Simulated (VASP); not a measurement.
Write the native input for VASP 6.6.1 that does the following.

| Quantity | Value |
| --- | --- |
| Task | single point |
| Functional | PBE |
| Potentials or basis | VASP PAW PBE potentials, release 64 (Si, As) |
| Cutoff | 500 eV |
| k mesh | 4 × 4 × 3 |
| Occupations | gaussian, width 0.2 eV |
| Spin | no spin polarisation |
| Dipole correction | no |
| Further INCAR settings | ALGO = Normal; EDIFF = 1e-06; NBANDS = 20 |

The structure of Si2As3 lies in POSCAR:

```
Si2As3
1.0
    4.5629166033      0.0000000030      0.0000000000
   -2.2814583042      3.9516016923      0.0000000000
    0.0000000000      0.0000000000      5.2725412081
Si As
2 3
Direct
    0.6666666667      0.3333333333      0.7686542975
    0.3333333333      0.6666666667      0.2313457025
    0.6666666667      0.3333333333      0.2677397011
    0.3333333333      0.6666666667      0.7322602989
    0.0000000000      0.0000000000      0.0000000000
```

The cell was generated, and may not be a known phase.

These files were run (other wordings do the same):

INCAR

```
PREC = Accurate
ENCUT = 500
EDIFF = 1E-6
ISMEAR = 0
SIGMA = 0.2
LREAL = False
LASPH = True
NELM = 120
ALGO = Normal
ISIF = 2
LWAVE = False
LCHARG = True
GGA = PE
LELF = True
LVHAR = True
NBANDS = 20
GGA_COMPAT = False
```

KPOINTS

```
Automatic mesh
0
Gamma
  4 4 3
```

Potentials or basis: VASP PAW PBE potentials, release 64 (Si, As).

Command:

```sh
$ cat potpaw_PBE.64/Si/POTCAR potpaw_PBE.64/As/POTCAR > POTCAR
$ mpirun -np 1 vasp_std > vasp.out
```

Results of the run:

* Pressure: 0.4 GPa
* Largest force: 0.007 eV/Å
* Band gap on the k mesh: zero (an odd number of electrons rules out a gap without spin polarisation)

Caveat: the k points lie up to 0.40 Å⁻¹ apart, too coarse for converged energies and pressures of a metal; an odd number of electrons without spin polarisation forces a metal; a magnetic or distorted state may lie lower.

It took 12 s on 1 thread of Intel(R) Xeon(R) Processor (Emerald Rapids), with other jobs on the host, peak memory 0.21 GiB.
